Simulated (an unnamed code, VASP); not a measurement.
InSe in VASP and in the unnamed code

INCAR

```
SYSTEM = InSe
ALGO = Normal ; DIPOL = 0.5 0.5 0.345
EDIFF = 1E-6 ; ENCUT = 400
GGA = PS ; GGA_COMPAT = .FALSE.
IDIPOL = 3 ; ISIF = 2
ISMEAR = 0 ; IVDW = 12
LASPH = .TRUE. ; LCHARG = .FALSE.
LDIPOL = .TRUE. ; LREAL = .FALSE.
LWAVE = .FALSE. ; NBANDS = 27
NELM = 120 ; NELMDL = -8
PREC = Accurate ; SIGMA = 0.04
```

File KPOINTS:

```
k-points
0
G
  12 12 1
  0 0 0
```

File POSCAR:

```
InSe
1.0
    3.9772942136      0.0000000000      0.0000000000
   -1.9886471068      3.4444378273      0.0000000000
    0.0000000000      0.0000000000     30.3100000000
Se In
2 2
Direct
    0.6666666667      0.3333333333      0.2571208510
    0.6666666667      0.3333333333      0.4325413981
    0.3333333333      0.6666666667      0.2995008263
    0.3333333333      0.6666666667      0.3903148012
```

Input for the unnamed code:

```yaml
crystal:
  lattice:
    - [3.9772942136, 0.0, 0.0]
    - [-1.9886471068, 3.4444378273, 0.0]
    - [0.0, 0.0, 30.31]
  atoms:
    - { symbol: Se, position: [0.6666666667, 0.3333333333, 0.257120851] }
    - { symbol: In, position: [0.3333333333, 0.6666666667, 0.2995008263] }
    - { symbol: In, position: [0.3333333333, 0.6666666667, 0.3903148012] }
    - { symbol: Se, position: [0.6666666667, 0.3333333333, 0.4325413981] }
basis:
  ecutwfc: 420
kpoints:
  mp_grid: { grid: [12, 12, 1] }
hamiltonian:
  xc: pbesol
  dispersion: d3bj
  pseudopotentials: { kind: paw, paw: { folder: soft_1 } }
scf:
  occupations: { method: gaussian, width: 0.04 }
  n_extra_bands: 7
  max_iter: 160
output:
  forces: true
  eigenvalues: true
  write_density: true
  write_potential: true
  elf: true
  volumetric_format: npy
efield:
  axis: 3
  dipole_correction: true
```

Alike in both runs: task single point; functional PBEsol; dispersion D3(BJ); k mesh 12 × 12 × 1; occupations gaussian, width 0.04 eV; no spin polarisation.

```csv
,VASP,unnamed code
version,VASP 6.6.1,unnamed code
potentials or method,"VASP PAW PBE potentials, release 64 (Se, In_d), cutoff 400 eV","scalar-relativistic, plane waves, PAW"
valence electrons in the cell,38,58
```

```tsv
	VASP	unnamed code	unnamed code less VASP
gap on the k mesh at the Fermi level (eV)	1.70	1.71	+0.009
least direct gap on the mesh (eV)	1.78	1.79	+0.008
rms of the force components (eV/Å)	0.023	0.014	-0.0095
```

VASP's potentials were made for PBE, not for PBEsol, and the unnamed code warns of the same on its side. VASP's potentials hold 38 valence electrons a cell and the unnamed code's 58, so a difference there can come from the potentials and not from the codes.

How long it took:

- unnamed code: 17 s of wall time on 2 threads of an AMD EPYC 7R43 (Zen 3), started by `dft run input.yaml --threads 2 --pin off --max-ram 5120MiB --backend cpu --events-out ev --progress --plain --runs-dir out`.

Each time is that of a single run on a host shared with other jobs, which can slow it. A run may also have computed things that aren't shown. The unnamed code was a development build.
